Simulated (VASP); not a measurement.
# MnCo2N2 (P-3m1) in VASP: single point with PBE

Aim: the single point of MnCo2N2 with PBE.

Program: VASP 6.6.1. These are calculated values, not measurements. Logs are shortened: lines on timing, memory, paths and dates and some standing lists are left out, and cuts for length are marked.

**1. The cell of the first run**

It takes space group P-3m1 (No. 164, trigonal). Conventional cell: a = 2.878 Å, b = 2.878 Å, c = 6.453 Å, α = 90.00°, β = 90.00°, γ = 120.00°. Co (site symmetry 3m) has 3 N at 1.89 Å within 2.5 Å. Within 2.9 Å of Mn (site symmetry -3m) lie 6 N at 2.09 Å and 6 Co at 2.73 Å and 6 Mn at 2.88 Å. Within 2.5 Å of N (site symmetry 3m) lie 3 Co at 1.89 Å and 3 Mn at 2.09 Å.

**2. Single point, PBE, collinear spin, ferromagnetic start**

INCAR

```
SYSTEM = MnCo2N2
PREC = Accurate
ENCUT = 700
EDIFF = 1E-6
ISMEAR = -1
SIGMA = 0.05
LREAL = .False.
LASPH = .True.
NELM = 200
ALGO = Normal
ISIF = 2
LWAVE = .False.
LCHARG = .True.
ISPIN = 2
MAGMOM = 2 2 4 0 0
LORBIT = 11
LMAXMIX = 4
GGA = PE
LELF = .True.
LVHAR = .True.
NBANDS = 42
GGA_COMPAT = .False.
```

KPOINTS

```
regular mesh
0
Gamma
  11 11 4
  0 0 0
```

POSCAR

```
MnCo2N2
1.0
    2.8779217701      0.0000000000      0.0000000000
   -1.4389608851      2.4923533630      0.0000000000
    0.0000000000      0.0000000000      6.4526060264
Co Mn N
2 1 2
Direct
    0.3333333333      0.6666666667      0.8356380000
    0.6666666667      0.3333333333      0.1643620000
    0.0000000000      0.0000000000      0.5000000000
    0.3333333333      0.6666666667      0.3046360000
    0.6666666667      0.3333333333      0.6953640000
```

Potentials or basis: VASP PAW PBE potentials, release 64 (Co_sv, Mn_sv, N).

On the command line:

```console
$ cat potpaw_PBE.64/Co_sv/POTCAR potpaw_PBE.64/Mn_sv/POTCAR potpaw_PBE.64/N/POTCAR > POTCAR
$ mpirun -np 1 vasp_std > vasp.out
```

OUTCAR:

```text
SYSTEM = MnCo2N2
   PREC = Accurate
   ENCUT = 700
   EDIFF = 1E-6
   ISMEAR = -1
   LREAL = .False.
   LASPH = .True.
   NELM = 200
   ISIF = 2
   ISPIN = 2
   LORBIT = 11
   GGA = PE

 ion  position               nearest neighbor table
   1  0.333  0.667  0.836-   5 1.89   5 1.89   5 1.89
   2  0.667  0.333  0.164-   4 1.89   4 1.89   4 1.89
   3  0.000  0.000  0.500-   4 2.09   5 2.09   5 2.09   4 2.09   5 2.09   4 2.09
   4  0.333  0.667  0.305-   2 1.89   2 1.89   2 1.89   3 2.09   3 2.09   3 2.09
   5  0.667  0.333  0.695-   1 1.89   1 1.89   1 1.89   3 2.09   3 2.09   3 2.09

  LATTYP: Found a hexagonal cell.
 ALAT       =     2.8779217701
 C/A-ratio  =     2.2421061244

  Lattice vectors:

 A1 = (   2.8779217701,   0.0000000000,   0.0000000000)
 A2 = (  -1.4389608851,   2.4923533630,   0.0000000000)
 A3 = (   0.0000000000,   0.0000000000,   6.4526060264)

Analysis of symmetry for initial positions (statically):
=====================================================================
 Subroutine PRICEL returns:
 Original cell was already a primitive cell.

 Routine SETGRP: Setting up the symmetry group for a
 hexagonal supercell.

 Subroutine GETGRP returns: Found 12 space group operations
 (whereof 12 operations were pure point group operations)
 out of a pool of 24 trial point group operations.

The static configuration has the point symmetry D_3d.

Analysis of symmetry for dynamics (positions and initial velocities):
=====================================================================
 Subroutine PRICEL returns:
 Original cell was already a primitive cell.

 Routine SETGRP: Setting up the symmetry group for a
 hexagonal supercell.

 Subroutine GETGRP returns: Found 12 space group operations
 (whereof 12 operations were pure point group operations)
 out of a pool of 24 trial point group operations.

The dynamic configuration has the point symmetry D_3d.

Analysis of structural, dynamic, and magnetic symmetry:
=====================================================================
 Subroutine PRICEL returns:
 Original cell was already a primitive cell.

 Routine SETGRP: Setting up the symmetry group for a
 hexagonal supercell.

 Subroutine GETGRP returns: Found 12 space group operations
 (whereof 12 operations were pure point group operations)
 out of a pool of 24 trial point group operations.

The overall configuration has the point symmetry D_3d.

[... 133 lines left out ...]
   LEPSILON=     F    determine dielectric tensor
   LRPA    =     F    only Hartree local field effects (RPA)
 spin polarized calculation
  energy-cutoff  :      700.00
  volume of cell :       46.28
 maximum number of plane-waves:      1983
 NGX is ok and might be reduce to    28

 number of electron      58.9999973 magnetization       3.6295792

 Free energy of the ion-electron system (eV)
  ---------------------------------------------------
  ext. energy  EPLUGINS =         0.00000000
  ---------------------------------------------------
  free energy    TOTEN  =       -39.64140276 eV

  energy without entropy =      -39.60650679  energy(sigma->0) =      -39.62395477

 E-fermi :  11.7368     XC(G=0): -13.4365

 val. band max:       11.7323054724   @ k =   0.1818   0.1818   0.5000
 cond. band min:      11.7388122529   @ k =   0.3636   0.1818   0.5000
 fundamental gap:      0.0065067805
 Fermi energy:        11.7367882160

 spin component 1

 k-point     1 :       0.0000    0.0000    0.0000
  band No.  band energies     occupation
      1     -83.8351      1.00000
      2     -83.8259      1.00000
      3     -69.7922      1.00000
      4     -47.1580      1.00000
      5     -47.1580      1.00000
      6     -47.1457      1.00000
[... 1045 lines left out ...]
     40      23.0251      0.00000
     41      23.4710      0.00000

 [... further k-points ...]

 spin component 2

 k-point     1 :       0.0000    0.0000    0.0000
  band No.  band energies     occupation
      1     -83.3569      1.00000
      2     -83.3475      1.00000
      3     -66.7049      1.00000
      4     -46.7102      1.00000
      5     -46.7102      1.00000
      6     -46.6977      1.00000
[... 1045 lines left out ...]
     40      23.3366      0.00000
     41      24.1748      0.00000

 [... further k-points ...]

 [bands above 41 left out]

------------------------ aborting loop because EDIFF is reached ----------------------------------------

  FORCE on cell =-STRESS in cart. coord.  units (eV):
  Direction    XX          YY          ZZ          XY          YZ          ZX
  --------------------------------------------------------------------------------------
  -------------------------------------------------------------------------------------
  Total       -1.1411953     -1.1411953     -1.0610729      0.0000000     -0.0000000      0.0000000
  in kB      -39.5045229    -39.5045229    -36.7309412      0.0000000     -0.0000000      0.0000000
  external PRESSURE =     -38.5799957 kB  Pullay stress =       0.0000000 kB

 VOLUME and BASIS-vectors are now :
 -----------------------------------------------------------------------------
  energy-cutoff  :      700.00
  volume of cell :       46.28
      direct lattice vectors                 reciprocal lattice vectors
     2.877921770  0.000000000  0.000000000     0.347472961  0.200613608  0.000000000
    -1.438960885  2.492353363  0.000000000     0.000000000  0.401227216  0.000000000
     0.000000000  0.000000000  6.452606026     0.000000000  0.000000000  0.154976144

 POSITION                                       TOTAL-FORCE (eV/Angst)
 -----------------------------------------------------------------------------------
     -0.00000      1.66157      5.39204        -0.000000     -0.000000     -0.116006
      1.43896      0.83078      1.06056         0.000000     -0.000000      0.116006
      0.00000      0.00000      3.22630        -0.000000     -0.000000      0.000000
     -0.00000      1.66157      1.96570        -0.000000      0.000000      0.055471
      1.43896      0.83078      4.48691         0.000000     -0.000000     -0.055471
 -----------------------------------------------------------------------------------
    total drift:                                0.000000      0.000000      0.000000

  FREE ENERGIE OF THE ION-ELECTRON SYSTEM (eV)
  ---------------------------------------------------
  free  energy   TOTEN  =       -39.6414027607 eV

  energy  without entropy=      -39.6065067886  energy(sigma->0) =      -39.62395477

 total charge

# of ion       s       p       d       tot
------------------------------------------
    1        2.200   6.117   6.795  15.111
    2        2.200   6.117   6.795  15.111
    3        2.148   6.059   4.724  12.931
    4        1.243   2.427   0.000   3.669
    5        1.243   2.427   0.000   3.669
--------------------------------------------------
tot          9.032  23.146  18.313  50.491

 magnetization (x)

# of ion       s       p       d       tot
------------------------------------------
    1        0.005  -0.001   0.391   0.395
    2        0.005  -0.001   0.391   0.395
    3        0.012   0.010   2.655   2.678
    4        0.007   0.013   0.000   0.020
    5        0.007   0.013   0.000   0.020
--------------------------------------------------
tot          0.038   0.033   3.437   3.508
```

Run time: 8.3 min. Hardware: 1 thread of AMD EPYC 9R14 (Zen 4), shared host; peak memory 0.38 GiB.

What came out:

| Item | Value |
| --- | --- |
| Free energy | -39.6414 eV |
| Pressure | -3.9 GPa |
| Largest force | 0.116 eV/Å |
| Net moment | 3.63 μB per cell |
| Site moments | Co +0.40; Mn +2.68; N +0.02 μB |
| Valence electrons inside the program's atomic spheres | Co 15.11; Mn 12.93; N 3.67 |

Forces on the atoms (eV/Å):
```
Co   0.000  0.000 -0.116
Co   0.000  0.000  0.116
Mn   0.000  0.000  0.000
N    0.000  0.000  0.055
N    0.000  0.000 -0.055
```

Stress tensor (GPa, compression positive):
```
-3.95  0.00  0.00
 0.00 -3.95  0.00
 0.00  0.00 -3.67
```

Caveat: the cell stands under tension. With open d or f shells a metallic result of PBE can be an artefact of self-interaction; +U or a hybrid may open a gap.
